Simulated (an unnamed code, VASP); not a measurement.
One calculation of Re, two programs

File INCAR:

```
PREC = Accurate ; ENCUT = 520
EDIFF = 1E-6 ; ISMEAR = 0
SIGMA = 0.15 ; LREAL = False
LASPH = True ; NELM = 60
ALGO = Fast ; ISIF = 2
LWAVE = False ; LCHARG = False
GGA = PS ; NBANDS = 10
```

Contents of KPOINTS:

```
Automatic mesh
0
Gamma
  20 20 20
```

POSCAR

```
Re
1.0
    0.0123437500      1.9750000000      1.9750000000
    1.9750000000      0.0123437500      1.9750000000
    1.9873437500      1.9873437500      0.0000000000
Re
1
Direct
    0.0000000000      0.0000000000      0.0000000000
```

Input for the unnamed code:

```yaml
crystal:
  lattice:
    - [0.01234375, 1.975, 1.975]
    - [1.975, 0.01234375, 1.975]
    - [1.98734375, 1.98734375, 0.0]
  atoms:
    - { symbol: Re, position: [0.0, 0.0, 0.0] }
basis:
  ecutwfc: 420
kpoints:
  mp_grid: { grid: [20, 20, 20] }
hamiltonian:
  xc: pbesol
scf:
  occupations: { method: gaussian, width: 0.15 }
output:
  forces: true
  stress: true
  eigenvalues: true
```

Change from the starting cell: strain +0.0125 x Voigt [0, 0, 0, 0, 0, 1], atoms carried along.

Alike in both runs: task single point; functional PBEsol; k mesh 20 × 20 × 20; occupations gaussian, width 0.15 eV; no spin polarisation.

```csv
,VASP,unnamed code
version,VASP 6.6.1,unnamed code
potentials or method,"VASP PAW PBE potentials, release 64 (Re)","scalar-relativistic, plane waves, PAW"
plane-wave cutoff (eV),520,420
valence electrons in the cell,7,15
```

```tsv
	VASP	unnamed code	unnamed code less VASP
gap on the k mesh at the Fermi level (eV)	none	none	-
pressure (GPa)	-19.0	-18.5	+0.50
traceless stress, the component that is largest in VASP (GPa)	-2.46	-2.49	-0.028
```

VASP's potentials were made for PBE, not for PBEsol. A gap of «none» marks a metal or a gap that the smearing closes. VASP's potentials hold 7 valence electrons a cell and the unnamed code's 15, so a difference there can come from the potentials and not from the codes.

Neither program's run includes spin-orbit coupling.

Cost of the runs:

- unnamed code: 12 s of wall time on 1 thread of an Arm Neoverse V1, started by `dft run input.yaml --threads 1 --pin off --max-ram 2560MiB --backend cpu --events-out ev --progress --plain --runs-dir out`.

Each time is that of a single run on a shared host, so it is rough. A run may also have computed things that aren't shown. The unnamed code was a development build. These times show the scale of the cost.
